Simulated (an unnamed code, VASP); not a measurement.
**AlRu: VASP beside the unnamed code**

The input INCAR:

```
ALGO = Fast
EDIFF = 1E-6
ENCUT = 520
GGA = PE
ISIF = 2
ISMEAR = 0
LASPH = True
LCHARG = False
LREAL = False
LWAVE = False
NBANDS = 16
NELM = 80
PREC = Accurate
SIGMA = 0.15
```

KPOINTS

```
k-points
0
Gamma
  20 20 20
```

File POSCAR:

```
AlRu
1.0
    3.0040847246      0.0000000000      0.0000000000
    0.0000000000      2.9139621829      0.0000000000
    0.0000000000      0.0000000000      3.0040847246
Al Ru
1 1
Direct
    0.0000000000      0.0000000000      0.0000000000
    0.5000000000      0.5000000000      0.5000000000
```

Input for the unnamed code:

```yaml
crystal:
  lattice:
    - [3.0040847246, 0.0, 0.0]
    - [0.0, 2.9139621829, 0.0]
    - [0.0, 0.0, 3.0040847246]
  atoms:
    - { symbol: Al, position: [0.0, 0.0, 0.0] }
    - { symbol: Ru, position: [0.5, 0.5, 0.5] }
basis:
  ecutwfc: 420
kpoints:
  mp_grid: { grid: [20, 20, 20] }
hamiltonian:
  xc: pbe
scf:
  occupations: { method: gaussian, width: 0.15 }
output:
  forces: true
  stress: true
  eigenvalues: true
```

Change from the starting cell: strain -0.0300 x Voigt [0, 1, 0, 0, 0, 0], atoms carried along.

Alike in both runs: task single point; functional PBE; k mesh 20 × 20 × 20; occupations gaussian, width 0.15 eV; no spin polarisation.

|  | VASP | unnamed code |
| --- | --- | --- |
| version | VASP 6.6.1 | unnamed code |
| potentials or method | VASP PAW PBE potentials, release 64 (Al, Ru_pv) | scalar-relativistic, plane waves, PAW |
| plane-wave cutoff (eV) | 520 | 420 |
| valence electrons in the cell | 17 | 19 |

VASP gave:

- gap on the k mesh at the Fermi level (eV): none
- pressure (GPa): 6.7
- traceless stress, the component that is largest in VASP (GPa): 3.82

Problem. What did the unnamed code give for the same quantities?

Solution. gap on the k mesh at the Fermi level (eV): none; pressure (GPa): 6.7; traceless stress, the component that is largest in VASP (GPa): 3.80.

A gap of «none» marks a metal or a gap that the smearing closes. VASP's potentials hold 17 valence electrons a cell and the unnamed code's 19, so a difference there can come from the potentials and not from the codes.

Run times:

- unnamed code: 11 s of wall time on 1 thread of an Arm Neoverse V2, started by `dft run input.yaml --threads 1 --pin off --max-ram 2560MiB --backend cpu --events-out ev --progress --plain --runs-dir out`.

Each run was timed once on a host shared with other jobs, which can slow it. A run may also have computed things that aren't shown. The unnamed code was a development build.
